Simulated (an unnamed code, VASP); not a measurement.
One calculation of Al30Cu, two programs

```
Al Cu
1.0
     8.10000    0.00000    0.00000
     0.00000    8.10000    0.00000
     0.00000    0.00000    8.10000
Al Cu
30 1
Direct
  0.49782 0.00154 0.99778
  0.74898 0.25319 0.00025
  0.74894 0.00338 0.25286
  0.00007 0.00155 0.99772
  0.24887 0.24960 0.99817
  0.50100 0.50098 0.00081
  0.74894 0.74846 0.00109
  0.24889 0.00317 0.24906
  0.51176 0.25567 0.25369
  0.49964 0.00449 0.50010
  0.74897 0.00169 0.74774
  0.99686 0.50104 0.00085
  0.24902 0.75215 0.99717
  0.98610 0.25561 0.25366
  0.24895 0.50016 0.24929
  0.50095 0.74866 0.24845
  0.99811 0.00453 0.50002
  0.24890 0.25051 0.49885
  0.51192 0.49592 0.49371
  0.74903 0.74936 0.49611
  0.24893 0.00161 0.74785
  0.49966 0.24930 0.74498
  0.74897 0.49667 0.74622
  0.99694 0.74866 0.24838
  0.98603 0.49591 0.49373
  0.24887 0.75136 0.49978
  0.99810 0.24937 0.74500
  0.24891 0.50025 0.74622
  0.49779 0.75163 0.74786
  0.00014 0.75171 0.74786
  0.74881 0.24233 0.50721
```

Alike in both runs: functional PBEsol; k mesh 3 × 3 × 3; occupations gaussian, width 0.1 eV; no spin polarisation.

The unnamed code relaxed the structure, and its values are those at the end. VASP's run is a single point on that final structure, the one shown.

|  | VASP | unnamed code |
| --- | --- | --- |
| version | VASP 6.6.1 | unnamed code |
| potentials or method | VASP PAW PBE potentials, release 64 (Al, Cu) | scalar-relativistic, plane waves, PAW |
| plane-wave cutoff (eV) | 520 | 420 |
| valence electrons in the cell | 101 | 109 |

The unnamed code gave:

| Property | Result |
| --- | --- |
| rms of the force components (eV/Å) | 0.001 |

Task: Which values does VASP return?

Result: rms of the force components (eV/Å): 0.003.

VASP's potentials were made for PBE, not for PBEsol, and the unnamed code warns of the same on its side. VASP's potentials hold 101 valence electrons a cell and the unnamed code's 109, so a difference there can come from the potentials and not from the codes.

Cost of the runs:

|  | unnamed code | VASP |
| --- | --- | --- |
| wall time | 47 s | not given |
| run on | 4 threads | 1 core |
| processor | Intel Xeon Platinum 8375C (Ice Lake) | virtual AMD Turin |
| launch command | `dft run input.yaml --threads 4 --pin off --max-ram 10240MiB --backend cpu --events-out ev --progress --plain --runs-dir out` | `mpirun -np 1 vasp_std > vasp.out` |

Each run was timed once on a host shared with other jobs, which can slow it. The unnamed code's time covers its whole relaxation, of 4 steps. The unnamed code was a development build.
